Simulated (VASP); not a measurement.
# TiAs3: single point with PBE

Crystal: TiAs3.

```
Ti As
1.0
     5.42266    0.00000    0.00000
     0.00000    5.42266    0.00000
     0.00000    0.00000    5.42266
Ti As
2 6
Direct
  0.00000 0.00000 0.00000
  0.50000 0.50000 0.50000
  0.00000 0.50000 0.25000
  0.00000 0.50000 0.75000
  0.25000 0.00000 0.50000
  0.75000 0.00000 0.50000
  0.50000 0.75000 0.00000
  0.50000 0.25000 0.00000
```

* Program: VASP 6.6.1
* Task: single point
* Functional: PBE
* Potentials or basis: VASP PAW PBE potentials, release 64 (Ti_sv, As)
* Cutoff: 500 eV
* k mesh: 4 × 4 × 4
* Occupations: gaussian, width 0.1 eV
* Spin: no spin polarisation

| Item | Value |
| --- | --- |
| Pressure | -8.7 GPa |
| Band gap on the k mesh | zero (bands 27 and 28 overlap by 0.80 eV) |

Levels at points of the mesh, in eV from the Fermi level:
| k point | band 25 | band 26 | band 27 | band 28 | band 29 | band 30 |
| --- | --- | --- | --- | --- | --- | --- |
| (0.00, 0.00, 0.00) | -0.40 | -0.40 | -0.37 | -0.37 | -0.37 | 1.11 |
| (0.50, 0.00, 0.00) | -0.41 | -0.41 | -0.23 | -0.23 | 0.76 | 0.76 |
| (0.50, 0.50, 0.00) | -0.43 | -0.26 | -0.05 | 0.19 | 0.55 | 0.87 |
| (0.50, 0.50, 0.50) | -1.09 | -1.09 | -0.51 | -0.51 | -0.51 | -0.51 |

Wall time 50 s on 1 thread of Intel Xeon 8481C, on a shared host, peak memory 0.26 GiB.

Caveat: the cell stands under tension.
